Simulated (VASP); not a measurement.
Si3Te, 4 atoms in the cell. The structure is cubic, space group Pm-3m (No. 221). The conventional cell has a = 4.240 Å, b = 4.240 Å, c = 4.240 Å, α = 90.00°, β = 90.00°, γ = 90.00°. Within 3.9 Å of Si (site symmetry 4/mmm) lie 8 Si at 3.00 Å and 4 Te at 3.00 Å. Within 3.9 Å of Te (site symmetry m-3m) lie 12 Si at 3.00 Å. 

| Property | Result |
| --- | --- |
| Program | VASP 6.6.1 |
| Task | single point |
| Functional | r2SCAN |
| Potentials or basis | VASP PAW PBE potentials, release 64 (Si, Te) |
| Cutoff | 550 eV |
| k mesh | 4 × 4 × 4 |
| Occupations | fermi-dirac, width 0.1 eV |
| Spin | no spin polarisation |
| Dipole correction | no |
| Further INCAR settings | ALGO = Normal; EDIFF = 1e-06; NBANDS = 17 |

Potentials or basis: VASP PAW PBE potentials, release 64 (Si, Te).

The run is started by

```bash
$ cat potpaw_PBE.64/Si/POTCAR potpaw_PBE.64/Te/POTCAR > POTCAR
$ cp INCAR.step1 INCAR
$ mpirun -np 1 vasp_std > vasp.out
$ cp INCAR.step2 INCAR
$ mpirun -np 1 vasp_std > vasp.out
```

Hardware: 1 thread of Intel(R) Xeon(R) Processor (Emerald Rapids), with other jobs on the host.

Task: How long does it take, and how much memory?

Result: Run time: 47 s on 1 thread of Intel(R) Xeon(R) Processor (Emerald Rapids) (shared host), peak memory 0.19 GiB. Counts: k points 10.
